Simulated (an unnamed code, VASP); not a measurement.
**Two plane-wave programs on Al2Cu**

```
Al Cu
1.0
    -2.03034    2.03034    2.85109
     2.03034   -2.03034    2.85109
     2.03034    2.03034   -2.85109
Al Cu
2 1
Direct
  0.75000 0.25000 0.50000
  0.25000 0.75000 0.50000
  0.50000 0.50000 0.00000
```

Alike in both runs: task relaxation of cell and atoms; functional PBEsol; k mesh 14 × 14 × 14; occupations gaussian, width 0.1 eV; no spin polarisation.

|  | VASP | unnamed code |
| --- | --- | --- |
| version | VASP 6.6.1 | unnamed code |
| potentials or method | VASP PAW PBE potentials, release 64 (Al, Cu) | scalar-relativistic, plane waves, PAW |
| plane-wave cutoff (eV) | 600 | 420 |
| valence electrons in the cell | 17 | 25 |

|  | VASP | unnamed code | unnamed code less VASP |
| --- | --- | --- | --- |
| gap on the k mesh at the Fermi level, each at its own relaxed structure (eV) | none | none | - |
| relaxed volume (Å³/atom) | 15.70 | 15.65 | -0.050 |
| relaxed length of the cell vector where the two differ most in proportion (Å) | 4.053 | 4.049 | -0.0044 |

VASP's potentials were made for PBE, not for PBEsol. A gap of «none» marks a metal or a gap that the smearing closes. VASP's potentials hold 17 valence electrons a cell and the unnamed code's 25, so a difference there can come from the potentials and not from the codes.

Run times:

|  | VASP | unnamed code |
| --- | --- | --- |
| wall time | not given | 43 s |
| run on | 1 core | 1 thread |
| processor | Intel Xeon Platinum 8259CL (Skylake/Cascade Lake) | Intel Xeon Platinum 8259CL (Skylake/Cascade Lake) |
| launch command | `mpirun -np 1 vasp_std > vasp.out` | `dft run input.yaml --threads 1 --pin off --max-ram 2560MiB --backend cpu --events-out ev --progress --plain --runs-dir out` |

Each run was timed once on a shared host, so it is rough. The unnamed code's time covers its whole relaxation, of 4 steps. The unnamed code was a development build. These times show the scale of the cost.
